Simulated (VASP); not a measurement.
## Hf: electric field gradients with PBE

The system is Hf.

```xyz
1
Lattice="2.9642 0.0000 0.0000 0.0000 2.9642 0.0000 0.0000 0.0000 2.9204" Properties=species:S:1:pos:R:3 pbc="T T T"
Hf    0.0000    0.0000    0.0000
```

This isn't the form of Hf at room conditions, which is hcp.

This cell differs from its parent crystal: x and y stretched by +1.5 %, z held.

```
Program                : VASP 6.6.1
Task                   : electric field gradients
Functional             : PBE
Potentials or basis    : VASP PAW PBE potentials, release 64 (Hf_pv)
Cutoff                 : 400 eV
k mesh                 : 12 × 12 × 12
Occupations            : fermi-dirac, width 0.03 eV
Spin                   : no spin polarisation
Dipole correction      : no
Further INCAR settings : ALGO = Normal; EDIFF = 1e-08; NBANDS = 11
```

The pressure is -2.4 GPa. The band gap on the k mesh is zero (bands 5 and 6 overlap by 2.15 eV). The largest electric field gradient by atom is Hf +20.0 V/Å².

Stress tensor (GPa, compression positive):
```
-3.21  0.00  0.00
 0.00 -3.21  0.00
 0.00  0.00 -0.88
```

Levels at points of the mesh, in eV from the Fermi level:
```tsv
k point	band 1	band 2	band 3	band 4	band 5	band 6	band 7	band 8	band 9	band 10
(0.00, 0.00, 0.00)	-30.15	-30.15	-30.10	-6.40	-1.38	-1.35	6.08	6.23	6.23	12.33
(0.50, 0.00, 0.00)	-30.94	-30.08	-30.03	-3.20	-0.54	-0.20	2.91	3.13	6.56	8.94
(0.50, 0.50, 0.00)	-30.83	-30.83	-29.97	-2.66	-0.80	3.78	3.78	4.09	4.09	8.14
(0.00, 0.00, 0.50)	-31.00	-30.07	-30.07	-3.05	-0.43	-0.08	2.82	2.82	6.46	9.40
(0.50, 0.00, 0.50)	-30.89	-30.82	-30.00	-2.71	-0.61	3.49	3.65	4.24	4.25	8.33
(0.50, 0.50, 0.50)	-30.79	-30.72	-30.72	-1.25	-1.25	-1.08	6.87	8.40	8.61	9.40
```

Electric field gradients, principal values (V/Å²):
```
atom    least   middle  greatest (by size)
1 Hf  -10.016  -10.016              20.031
```

Wall time 24 s on 1 thread of Intel Xeon 8481C (shared host), peak memory 0.15 GiB.

Caveat: the cell differs from its parent crystal (x and y stretched by +1.5 %, z held); without QUAD_EFG the Cq values of the log hold for a quadrupole moment of 1 mb, not for the nuclei; spin-orbit coupling is left out, which moves the levels of the heavy elements.
